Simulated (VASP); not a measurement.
# Si2Ge (P3m1) in VASP: a series of runs, part 2 of 2

VASP 6.6.1.

## Step 4: Single point, r2SCAN

POSCAR reads:

```
Si2Ge
1.0
    3.8969368921      0.0000000000      0.0000000000
   -1.9484684460      3.3748463455      0.0000000000
    0.0000000000      0.0000000000      9.5430829703
Si Ge
4 2
Direct
    0.0000000000      0.0000000000     -0.0034274485
    0.6666666667      0.3333333333      0.6699078410
    0.3333333333      0.6666666667      0.3334685265
    0.6666666667      0.3333333333      0.9165511053
    0.3333333333      0.6666666667      0.5847586951
    0.0000000000      0.0000000000      0.2487412805
```

INCAR.step1 reads:

```
PREC     = Accurate       # precision mode
ENCUT    = 520            # plane-wave cutoff, eV
ISMEAR   = -1             # smearing method
SIGMA    = 0.02           # smearing width, eV
LREAL    = False          # projectors in reciprocal space
LASPH    = True           # aspherical terms in the spheres
NELM     = 80             # most SCF steps
NBANDS   = 31             # bands
GGA      = PE             # functional
ALGO     = Normal         # electronic algorithm
EDIFF    = 1E-4           # SCF threshold, eV
LWAVE    = True           # write WAVECAR
LCHARG   = False          # write CHGCAR
```

INCAR.step2 reads:

```
PREC     = Accurate       # precision mode
ENCUT    = 520            # plane-wave cutoff, eV
EDIFF    = 1E-6           # SCF threshold, eV
ISMEAR   = -1             # smearing method
SIGMA    = 0.02           # smearing width, eV
LREAL    = False          # projectors in reciprocal space
LASPH    = True           # aspherical terms in the spheres
NELM     = 80             # most SCF steps
ALGO     = Normal         # electronic algorithm
ISIF     = 2              # what is computed and relaxed
LWAVE    = False          # write WAVECAR
LCHARG   = False          # write CHGCAR
METAGGA  = R2SCAN         # meta-GGA
LMIXTAU  = True         
NBANDS   = 31             # bands
ISTART   = 1
```

KPOINTS reads:

```
regular mesh
0
Gamma
  12 12 4
```

Potentials or basis: VASP PAW PBE potentials, release 64 (Si, Ge_d).

The run is started by

```sh
> cat potpaw_PBE.64/Si/POTCAR potpaw_PBE.64/Ge_d/POTCAR > POTCAR
> cp INCAR.step1 INCAR
> mpirun -np 1 vasp_std > vasp.out
> cp INCAR.step2 INCAR
> mpirun -np 1 vasp_std > vasp.out
```

OUTCAR:

```text
PREC = Accurate
   ENCUT = 520
   EDIFF = 1E-6
   ISMEAR = -1
   LREAL = False
   LASPH = True
   NELM = 80
   ISIF = 2
   METAGGA = R2SCAN
   ISTART = 1

 ion  position               nearest neighbor table
   1  0.000  0.000  0.997-   4 2.38   4 2.38   4 2.38   6 2.41
   2  0.667  0.333  0.670-   4 2.35   5 2.39   5 2.39   5 2.39
   3  0.333  0.667  0.333-   6 2.39   6 2.39   6 2.39   5 2.40
   4  0.667  0.333  0.917-   2 2.35   1 2.38   1 2.38   1 2.38
   5  0.333  0.667  0.585-   2 2.39   2 2.39   2 2.39   3 2.40
   6  0.000  0.000  0.249-   3 2.39   3 2.39   3 2.39   1 2.41

  LATTYP: Found a hexagonal cell.
 ALAT       =     3.8969368921
 C/A-ratio  =     2.4488677221

  Lattice vectors:

 A1 = (   3.8969368921,   0.0000000000,   0.0000000000)
 A2 = (  -1.9484684460,   3.3748463455,   0.0000000000)
 A3 = (   0.0000000000,   0.0000000000,   9.5430829703)

Analysis of symmetry for initial positions (statically):
=====================================================================
 Subroutine PRICEL returns:
 Original cell was already a primitive cell.

 Routine SETGRP: Setting up the symmetry group for a
 hexagonal supercell.

 Subroutine GETGRP returns: Found  6 space group operations
 (whereof  6 operations were pure point group operations)
 out of a pool of 24 trial point group operations.

The static configuration has the point symmetry C_3v.

Analysis of symmetry for dynamics (positions and initial velocities):
=====================================================================
 Subroutine PRICEL returns:
 Original cell was already a primitive cell.

 Routine SETGRP: Setting up the symmetry group for a
 hexagonal supercell.

 Subroutine GETGRP returns: Found  6 space group operations
 (whereof  6 operations were pure point group operations)
 out of a pool of 24 trial point group operations.

The dynamic configuration has the point symmetry C_3v.

 Subroutine INISYM returns: Found  6 space group operations
 (whereof  6 operations are pure point group operations),
 and found     1 'primitive' translations

----------------------------------------------------------------------------------------

                                     Primitive cell

  volume of cell :     125.5065

  direct lattice vectors                    reciprocal lattice vectors
     3.896936892  0.000000000  0.000000000     0.256611802  0.148154893  0.000000000
    -1.948468446  3.374846345  0.000000000     0.000000000  0.296309786  0.000000000
     0.000000000  0.000000000  9.543082970     0.000000000  0.000000000  0.104787939

  length of vectors
     3.896936892  3.896936892  9.543082970     0.296309786  0.296309786  0.104787939

  position of ions in fractional coordinates (direct lattice)
     0.000000000  0.000000000  0.996572552
     0.666666667  0.333333333  0.669907841
     0.333333333  0.666666667  0.333468526
     0.666666667  0.333333333  0.916551105
     0.333333333  0.666666667  0.584758695
     0.000000000  0.000000000  0.248741280

  ion indices of the primitive-cell ions
   primitive index   ion index
                 1           1
                 2           2
                 3           3
                 4           4
                 5           5
                 6           6

----------------------------------------------------------------------------------------

 KPOINTS: regular mesh

Automatic generation of k-mesh.
 Grid dimensions read from file:
 generate k-points for:   12   12    4

 Generating k-lattice:

  Cartesian coordinates                     Fractional coordinates (reciprocal lattice)
     0.021384317  0.012346241  0.000000000     0.083333333  0.000000000  0.000000000
     0.000000000  0.024692482  0.000000000     0.000000000  0.083333333  0.000000000
     0.000000000  0.000000000  0.026196985     0.000000000  0.000000000  0.250000000

  Length of vectors
     0.024692482  0.024692482  0.026196985

  Shift w.r.t. Gamma in fractional coordinates (k-lattice)
     0.000000000  0.000000000  0.000000000

 Subroutine IBZKPT returns following result:
 ===========================================

 Found     69 irreducible k-points:

 Following reciprocal coordinates:
            Coordinates               Weight
  0.000000  0.000000  0.000000      1.000000
  0.083333 -0.000000  0.000000      6.000000
  0.166667 -0.000000  0.000000      6.000000
  0.250000  0.000000  0.000000      6.000000
  0.333333  0.000000  0.000000      6.000000
  0.416667 -0.000000  0.000000      6.000000
[... 16 lines left out ...]
  0.166667 -0.000000  0.250000      6.000000
  0.000000  0.166667  0.250000      6.000000
 [... further k-points ...]
   k-points           NKPTS =     69   k-points in BZ     NKDIM =     69   number of bands    NBANDS=     31
   number of dos      NEDOS =    301   number of ions     NIONS =      6
   total plane-waves  NPLWV =  64800
   dimension x,y,z NGX =    30 NGY =   30 NGZ =   72
   dimension x,y,z NGXF=    60 NGYF=   60 NGZF=  144
   ions per type =               4   2
   NGX,Y,Z   is equivalent  to a cutoff of  12.80, 12.80, 12.54 a.u.
   NGXF,Y,Z  is equivalent  to a cutoff of  25.60, 25.60, 25.09 a.u.
 SYSTEM =  unknown system
   PREC   = accura    normal or accurate (medium, high low for compatibility)
   ISTART =      1    job   : 0-new  1-cont  2-samecut
   ICHARG =      0    charge: 1-file 2-atom 10-const
   ISPIN  =      1    spin polarized calculation?
   LNONCOLLINEAR =      F non collinear calculations
   LSORBIT =      F    spin-orbit coupling
   LASPH  =      T    aspherical Exc in radial PAW
   ENCUT  =  520.0 eV  38.22 Ry    6.18 a.u.   7.25  7.25 17.74*2*pi/ulx,y,z
   NELM   =     80;   NELMIN=  2; NELMDL=  0     # of ELM steps
   EDIFF  = 0.1E-05   stopping-criterion for ELM
   LREAL  =      F    real-space projection
   EDIFFG = 0.1E-04   stopping-criterion for IOM
   NSW    =      0    number of steps for IOM
   IBRION =     -1    ionic relax: 0-MD 1-quasi-New 2-CG
   NFREE  =      0    steps in history (QN), initial steepest desc. (CG)
   ISIF   =      2    stress and relaxation
   ISYM   =      2    0-nonsym 1-usesym 2-fastsym
   POTIM  = 0.5000    time-step for ionic-motion
   TEBEG  =    0.0;   TEEND  =   0.0 temperature during run
   PSTRESS=    0.0 pullay stress
   NELECT =      44.0000    total number of electrons
   NUPDOWN=      -1.0000    fix difference up-down
   EMIN   =  10.00;   EMAX   =-10.00  energy-range for DOS
   EFERMI =   0.00;   METHOD = LEGACY
   ISMEAR =    -1;   SIGMA  =   0.02  broadening in eV -4-tet -1-fermi 0-gaus
   EFERMI_NEDOS =   21; number of points for ismear=-14 and -15
   IALGO  =     38    algorithm
   IMIX   =      4    mixing-type and parameters
     AMIX     =   0.40;   BMIX     =  1.00
     AMIX_MAG =   1.60;   BMIX_MAG =  1.00
  volume/ion in A,a.u.               =      20.92       141.16
  Fermi-wavevector in a.u.,A,eV,Ry     =   1.154349  2.181403 18.130049  1.332521
  Thomas-Fermi vector in A             =   2.290986
   LORBIT       =      0    0 simple, 1 ext, 2 COOP (PROOUT), +10 PAW based schemes
   METAGGA = R2SCAN    functional components
   LHFCALC =     F    Hartree Fock is set to
   AEXX    =    0.0000 exact exchange contribution
   IVDW    =     0    specifies the selected vdW correction
   LEPSILON=     F    determine dielectric tensor
   LRPA    =     F    only Hartree local field effects (RPA)
 non-spin polarized calculation
  energy-cutoff  :      520.00
  volume of cell :      125.51
 maximum number of plane-waves:      3432
 NGX is ok and might be reduce to    30
   NGX = 15   NGY = 15   NGZ = 35

 number of electron      43.9999988 magnetization

 Free energy of the ion-electron system (eV)
  ---------------------------------------------------
  ext. energy  EPLUGINS =         0.00000000
  ---------------------------------------------------
  free energy    TOTEN  =       -62.77220760 eV

  energy without entropy =      -62.77220760  energy(sigma->0) =      -62.77220760

 E-fermi :   5.8019     XC(G=0): -10.2027

 val. band max:        5.4108418769   @ k =   0.0000   0.0000   0.0000
 cond. band min:       6.1918737995   @ k =   0.0000   0.4167   0.2500
 fundamental gap:      0.7810319226
 Fermi energy:         5.8019450793

 k-point     1 :       0.0000    0.0000    0.0000
  band No.  band energies     occupation
      1     -19.5198      2.00000
      2     -19.5165      2.00000
      3     -19.5165      2.00000
      4     -19.5123      2.00000
      5     -19.5089      2.00000
      6     -19.5089      2.00000
[... 805 lines left out ...]
     30      10.0092      0.00000
     31      10.4575      0.00000

 [... further k-points ...]
[... 5 lines left out ...]
  --------------------------------------------------------------------------------------
  -------------------------------------------------------------------------------------
  Total       -0.0867033     -0.0867033     -0.0809307     -0.0000000      0.0000000      0.0000000
  in kB       -1.1068276     -1.1068276     -1.0331364     -0.0000000      0.0000000      0.0000000
  external PRESSURE =      -1.0822639 kB  Pullay stress =       0.0000000 kB

 VOLUME and BASIS-vectors are now :
 -----------------------------------------------------------------------------
  energy-cutoff  :      520.00
  volume of cell :      125.51
      direct lattice vectors                 reciprocal lattice vectors
     3.896936892  0.000000000  0.000000000     0.256611802  0.148154893  0.000000000
    -1.948468446  3.374846345  0.000000000     0.000000000  0.296309786  0.000000000
     0.000000000  0.000000000  9.543082970     0.000000000  0.000000000  0.104787939

 POSITION                                       TOTAL-FORCE (eV/Angst)
 -----------------------------------------------------------------------------------
      0.00000      0.00000      9.51037        -0.000000      0.000000     -0.015064
      1.94847      1.12495      6.39299        -0.000000      0.000000      0.018787
     -0.00000      2.24990      3.18232        -0.000000      0.000000      0.001103
      1.94847      1.12495      8.74672        -0.000000      0.000000      0.000364
     -0.00000      2.24990      5.58040         0.000000     -0.000000      0.001481
      0.00000      0.00000      2.37376         0.000000     -0.000000     -0.006670
 -----------------------------------------------------------------------------------
    total drift:                               -0.000005      0.000003     -0.004620

  FREE ENERGIE OF THE ION-ELECTRON SYSTEM (eV)
  ---------------------------------------------------
  free  energy   TOTEN  =       -62.7722076046 eV

  energy  without entropy=      -62.7722076046  energy(sigma->0) =      -62.77220760
```

It took 9.8 min on 1 thread of Intel Xeon Platinum 8488C (Sapphire Rapids), shared host; peak memory 0.4 GiB.

Results:

| Item | Value |
| --- | --- |
| Free energy | -62.7722 eV |
| Pressure | -0.1 GPa |
| Largest force | 0.019 eV/Å |
| Band gap on the k mesh | 0.78 eV (least direct gap 1.55 eV) |

Forces on the atoms (eV/Å):
```
Si   0.000  0.000 -0.015
Si   0.000  0.000  0.019
Si   0.000  0.000  0.001
Si   0.000  0.000  0.000
Ge   0.000  0.000  0.001
Ge   0.000  0.000 -0.007
```

Caveat: the PAW data sets were made with another functional, which shifts forces and pressure a little.

## Step 5: Summary

```tsv
level	cell	gap on the mesh (eV)	pressure (GPa)	largest force (eV/Å)
PBE	a = 3.897, b = 3.897, c = 9.543 Å, angles 90.0, 90.0, 120.0°, 6 atoms	0.58	1.9	0.07
PBE	a = 3.928, b = 3.928, c = 9.620 Å, angles 90.0, 90.0, 120.0°, 6 atoms	0.61	-0.1	-
r2SCAN	a = 3.897, b = 3.897, c = 9.543 Å, angles 90.0, 90.0, 120.0°, 6 atoms	0.78	-0.1	0.02
```

Alike in all rows: task single point; potentials or basis VASP PAW PBE potentials, release 64 (Si, Ge_d); no spin polarisation; k mesh 12 × 12 × 4; cutoff (eV) 520; smearing fermi-dirac 0.02 eV.

Caveats: the PAW data sets were made with another functional, which shifts forces and pressure a little (at least some runs).

Total energies depend on the potentials used, so only differences within one code and one set of settings carry meaning.
